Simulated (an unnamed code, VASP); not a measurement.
**Two plane-wave programs on Zr3BC4**

The input INCAR:

```
SYSTEM = Zr3BC4
ALGO = Normal
EDIFF = 1E-6
ENCUT = 600
GGA = PE
GGA_COMPAT = .False.
ISIF = 2
ISMEAR = 0
ISPIN = 2
LASPH = .True.
LCHARG = .True.
LELF = .True.
LMAXMIX = 4
LORBIT = 11
LREAL = .False.
LVHAR = .True.
LWAVE = .False.
MAGMOM = 1 1 1 0 0 0 0 0
NBANDS = 42
NELM = 200
PREC = Accurate
SIGMA = 0.1
```

KPOINTS

```
k-points
0
Gamma
  4 4 4
  0 0 0
```

File POSCAR:

```
Zr3BC4
1.0
   -2.8214172431      2.8214172431      2.8214172431
    2.8214172431     -2.8214172431      2.8214172431
    2.8214172431      2.8214172431     -2.8214172431
Zr B C
3 1 4
Direct
    0.0000000000      0.5000000000      0.5000000000
    0.5000000000      0.0000000000      0.5000000000
    0.5000000000      0.5000000000      0.0000000000
    0.0000000000      0.0000000000      0.0000000000
    0.3566310566      0.3566310566      0.3566310566
    0.6433689434      0.0000000000      0.0000000000
    0.0000000000      0.0000000000      0.6433689434
    0.0000000000      0.6433689434      0.0000000000
```

Input for the unnamed code:

```yaml
crystal:
  lattice:
    - [-2.8214172431, 2.8214172431, 2.8214172431]
    - [2.8214172431, -2.8214172431, 2.8214172431]
    - [2.8214172431, 2.8214172431, -2.8214172431]
  atoms:
    - { symbol: Zr, position: [0.0, 0.5, 0.5], spin: 1.0 }
    - { symbol: Zr, position: [0.5, 0.0, 0.5], spin: 1.0 }
    - { symbol: Zr, position: [0.5, 0.5, 0.0], spin: 1.0 }
    - { symbol: B, position: [0.0, 0.0, 0.0] }
    - { symbol: C, position: [0.3566310566, 0.3566310566, 0.3566310566] }
    - { symbol: C, position: [0.6433689434, 0.0, 0.0] }
    - { symbol: C, position: [0.0, 0.0, 0.6433689434] }
    - { symbol: C, position: [0.0, 0.6433689434, 0.0] }
basis:
  ecutwfc: 420
kpoints:
  mp_grid: { grid: [4, 4, 4] }
hamiltonian:
  xc: pbe
scf:
  occupations: { method: gaussian, width: 0.1 }
  lower_state_search: "off"
output:
  forces: true
  stress: true
  eigenvalues: true
  populations: true
magnetization:
  spin_polarized: true
```

Change from the starting cell: species swapped into the TaTl3S4 type (I-43m, No. 217).

Alike in both runs: task single point; functional PBE; k mesh 4 × 4 × 4; occupations gaussian, width 0.1 eV; collinear spin.

|  | VASP | unnamed code |
| --- | --- | --- |
| version | VASP 6.6.1 | unnamed code |
| potentials or method | VASP PAW PBE potentials, release 64 (Zr_sv, B, C), cutoff 600 eV | scalar-relativistic, plane waves, PAW |
| valence electrons in the cell | 55 | 55 |

|  | VASP | unnamed code | unnamed code less VASP |
| --- | --- | --- | --- |
| gap on the k mesh at the Fermi level (eV) | none | none | - |
| pressure (GPa) | -0.1 | -0.3 | -0.12 |
| rms of the force components (eV/Å) | 0.014 | 0.013 | -0.0013 |
| net moment per atom (μB) | 0.00 | 0.00 | 0.000 |

Atom by atom the forces differ by 0.001 eV/Å (rms over components). A gap of «none» marks a metal or a gap that the smearing closes. With one functional, cell and mesh, what is left measures potentials, basis and numerics. The unnamed code's warnings: seeded moment not kept.

The k mesh is coarse, so the values compare programs but aren't converged.

Time and hardware:

|  | unnamed code | VASP |
| --- | --- | --- |
| wall time | 10 s | not given |
| run on | 1 thread | 1 core |
| processor | Arm Neoverse V1 | Intel Xeon Platinum 8488C (Sapphire Rapids) |
| launch command | `dft run input.yaml --threads 1 --pin off --max-ram 2048MiB --backend cpu --events-out ev --progress --plain --runs-dir out` | `mpirun -np 1 vasp_std > vasp.out` |

Each time is that of a single run on a shared host, so it is rough. A time includes anything else that the run computed. The unnamed code was a development build. These times show the scale of the cost.
